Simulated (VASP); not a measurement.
Cu, 4 atoms in the cell. The structure is hexagonal, space group P6_3/mmc (No. 194). Conventional cell: a = 2.533 Å, b = 2.533 Å, c = 8.217 Å, α = 90.00°, β = 90.00°, γ = 120.00°. Cu (site symmetry -3m) has 12 Cu at 2.52 to 2.53 Å within 3.3 Å. Within 3.3 Å of Cu (site symmetry -6m2) lie 12 Cu at 2.52 to 2.53 Å. This isn't the form of Cu at room conditions, which is fcc.

```yaml
Program: VASP 6.6.1
Task: relaxation of cell and atoms
Functional: PBEsol
Potentials_or_basis: VASP PAW PBE potentials, release 64 (Cu)
Cutoff: 600 eV
k_mesh: 18 × 18 × 6
Occupations: gaussian, width 0.1 eV
Spin: no spin polarisation
Dipole_correction: no
Further_INCAR_settings: ALGO = Fast; EDIFF = 1e-06; IBRION = 2; EDIFFG = -0.01; NSW = 80; ISIF = 3
```

Potentials or basis: VASP PAW PBE potentials, release 64 (Cu).

Run with:

```sh
$ cat potpaw_PBE.64/Cu/POTCAR > POTCAR
$ mpirun -np 1 vasp_std > vasp.out
```

Hardware: 1 thread of Intel(R) Xeon(R) Platinum 8259CL CPU @ 2.50GHz (Skylake/Cascade Lake), with other jobs on the host.

Question: How long does it take, and how much memory?

Answer: Run time: 14 min on 1 thread of Intel(R) Xeon(R) Platinum 8259CL CPU @ 2.50GHz (Skylake/Cascade Lake), on a shared host, peak memory 0.29 GiB. Counts: scf iterations 69, k points 148, ion steps 8.
